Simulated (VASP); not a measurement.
Here is a VASP 6.6.1 calculation.

File INCAR:

```
SYSTEM = LaTi
PREC = Accurate
ENCUT = 500
EDIFF = 1E-7
ISMEAR = -1
SIGMA = 0.1
LREAL = .FALSE.
LASPH = .TRUE.
NELM = 200
ALGO = Normal
ISIF = 3
LWAVE = .FALSE.
LCHARG = .FALSE.
LMAXMIX = 6
LDAU = .TRUE.
LDAUTYPE = 2
LDAUL = -1 3
LDAUU = 0 6
LDAUJ = 0 0
LDAUPRINT = 1
IBRION = 2
NSW = 60
EDIFFG = -0.01
GGA_COMPAT = .FALSE.
NELMIN = 4
```

KPOINTS

```
Automatic mesh
0
G
  5 5 5
  0 0 0
```

Contents of POSCAR:

```
LaTi
1.0
    3.9214008300      0.0000000000      0.0000000000
    0.0000000000      3.9214008300      0.0000000000
    0.0000000000      0.0000000000      3.9214008300
Ti La
1 1
Direct
    0.5000000000      0.5000000000      0.5000000000
    0.0000000000      0.0000000000      0.0000000000
```

Potentials or basis: VASP PAW LDA potentials, release 64 (Ti_sv, La).

The run is started by

```console
$ cat potpaw_LDA.64/Ti_sv/POTCAR potpaw_LDA.64/La/POTCAR > POTCAR
$ mpirun -np 1 vasp_std > vasp.out
```

(1) Estimate the space group after relaxing (to 0.1 Å).

(2) What does it give for the relaxed volume?

(3) What does it give for the band gap on the k mesh?

(4) Predict the relaxed cell.

## Answers

(1) Pm-3m (No. 221).

(2) 24.12 Å³/atom.

(3) zero (an odd number of electrons rules out a gap without spin polarisation).

(4) a = 3.640 Å, b = 3.640 Å, c = 3.640 Å, α = 90.00°, β = 90.00°, γ = 90.00°.

Caveat: the volume moved by over 15 % at a fixed basis, so the end points are rough; spin-orbit coupling is left out, which moves the levels of the heavy elements; U without spin polarisation on a metal has little footing; the U is typed as a test and isn't derived for this compound.

Timing: the LDA+U cell relaxation behind this (2 atoms in its input) took 33 s of wall time on one MPI rank of Intel Xeon 8481C. The host was shared with other jobs, which can slow a run.
